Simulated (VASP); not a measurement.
Ir:

```
Ir
1.0
     1.85900    1.07330    1.41399
    -1.85900    1.07330    1.41399
     0.00000   -2.14659    1.41399
Ir
1
Direct
  0.50000 0.50000 0.50000
```

```yaml
Program: VASP 6.6.1
Task: relaxation of cell and atoms
Functional: PBE
Potentials_or_basis: VASP PAW PBE potentials, release 64 (Ir)
Cutoff: 600 eV
k_mesh: 21 × 21 × 21
Occupations: gaussian, width 0.1 eV
Spin: no spin polarisation
```

At the start: pressure 1.0 GPa; volume 16.93 Å³/atom.

Where does the relaxation end?

Over 9 steps the energy falls by 12.4 meV/atom and the volume is 16.98 Å³/atom (+0.3 %); space group R-3m (No. 166, to 0.1 Å) before, Pm-3m (No. 221, to 0.1 Å).

The path:
| step | energy change (eV) | largest force (eV/Å) | pressure (GPa) | volume (Å³) |
| --- | --- | --- | --- | --- |
| 1 | 0.0000 | 0.0000 | 1.03 | 16.93 |
| 2 | -0.0055 | 0.0000 | -2.95 | 17.19 |
| 3 | -0.0056 | 0.0000 | -3.42 | 17.23 |
| 4 | -0.0085 | 0.0000 | -2.62 | 17.17 |
| 5 | -0.0123 | 0.0000 | -0.46 | 17.03 |
| 6 | -0.0124 | 0.0000 | -0.34 | 17.01 |
| 7 | -0.0124 | 0.0000 | -0.22 | 17.01 |
| 8 | -0.0124 | 0.0000 | -0.08 | 17.00 |
| 9 | -0.0124 | 0.0000 | 0.07 | 16.98 |

Final structure:
```cif
data_structure
_symmetry_space_group_name_H-M 'P 1'
_symmetry_Int_Tables_number 1
_cell_length_a 2.5705
_cell_length_b 2.5705
_cell_length_c 2.5705
_cell_angle_alpha 89.985
_cell_angle_beta 89.985
_cell_angle_gamma 89.985
_cell_volume 16.98
loop_
_atom_site_label
_atom_site_type_symbol
_atom_site_fract_x
_atom_site_fract_y
_atom_site_fract_z
_atom_site_occupancy
Ir1 Ir 0.50000 0.50000 0.50000 1
```

Time and hardware: the PBE cell relaxation behind this took 3.4 min of wall time on one MPI rank of Intel Xeon 6975P-C (Granite Rapids). The command was `mpirun -np 1 vasp_std > vasp.out`. The host was shared, so the time is rough.
